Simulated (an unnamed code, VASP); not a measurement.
## Two plane-wave programs on MnS

File INCAR:

```
SYSTEM = MnS
  PREC = Accurate
  ENCUT = 520
  EDIFF = 1E-7
  ISMEAR = -1
  SIGMA = 0.05
  LREAL = .FALSE.
  LASPH = .TRUE.
  NELM = 150
  ALGO = Normal
  ISIF = 2
  LWAVE = .FALSE.
  LCHARG = .FALSE.
  ISPIN = 2
  MAGMOM = 4 0
  LORBIT = 11
  LMAXMIX = 4
  GGA = RP
  NBANDS = 20
```

KPOINTS

```
regular mesh
0
G
  9 9 9
  0 0 0
```

POSCAR

```
MnS
1.0
    0.0000000000      2.5692997390      2.5692997390
    2.5692997390      0.0000000000      2.5692997390
    2.5692997390      2.5692997390      0.0000000000
Mn S
1 1
Direct
    0.0000000000      0.0000000000      0.0000000000
    0.5000000000      0.5000000000      0.5000000000
```

Contents of input.yaml:

```yaml
crystal:
  lattice:
    - [0.0, 2.569299739, 2.569299739]
    - [2.569299739, 0.0, 2.569299739]
    - [2.569299739, 2.569299739, 0.0]
  atoms:
    - { symbol: Mn, position: [0.0, 0.0, 0.0], spin: 4.0 }
    - { symbol: S, position: [0.5, 0.5, 0.5] }
hamiltonian:
  xc: rpbe
  pseudopotentials: { kind: paw }
magnetization:
  spin_polarized: true
kpoints:
  mp_grid: { grid: [9, 9, 9] }
scf:
  occupations: { method: fermi_dirac, width: 0.05 }
output:
  forces: true
  stress: true
  eigenvalues: true
```

Alike in both runs: task single point; functional RPBE; k mesh 9 × 9 × 9; occupations fermi-dirac, width 0.05 eV; collinear spin.

|  | VASP | unnamed code |
| --- | --- | --- |
| version | VASP 6.6.1 | unnamed code |
| potentials or method | VASP PAW PBE potentials, release 64 (Mn_pv, S) | unnamed-code PAW |
| plane-wave cutoff (eV) | 520 | 420 |
| valence electrons in the cell | 19 | 21 |

```tsv
	VASP	unnamed code	unnamed code less VASP
gap on the k mesh at the Fermi level (eV)	none	none	-
pressure (GPa)	3.0	3.1	+0.05
net moment per atom (μB)	2.34	2.34	0.000
size of the moment on the site where the two differ most (μB)	4.23	4.17	-0.065
```

VASP's potentials were made for PBE, not for RPBE. Site moments also hang on the region over which each program counts them. A gap of «none» marks a metal or a gap that the smearing closes. VASP's potentials hold 19 valence electrons a cell and the unnamed code's 21, so a difference there can come from the potentials and not from the codes.

Time and hardware:

|  | VASP | unnamed code |
| --- | --- | --- |
| wall time | not given | 2.1 s |
| run on | 1 core | 2 threads |
| processor | virtual AMD Turin | Arm Neoverse V1 |
| launch command | `mpirun -np 1 vasp_std > vasp.out` | `dft run input.yaml --threads 2 --pin off --max-ram 5120MiB --backend cpu --events-out ev --progress --plain --runs-dir out` |

Each time is that of a single run on a host shared with other jobs, which can slow it. A time includes anything else that the run computed. The unnamed code was a development build.
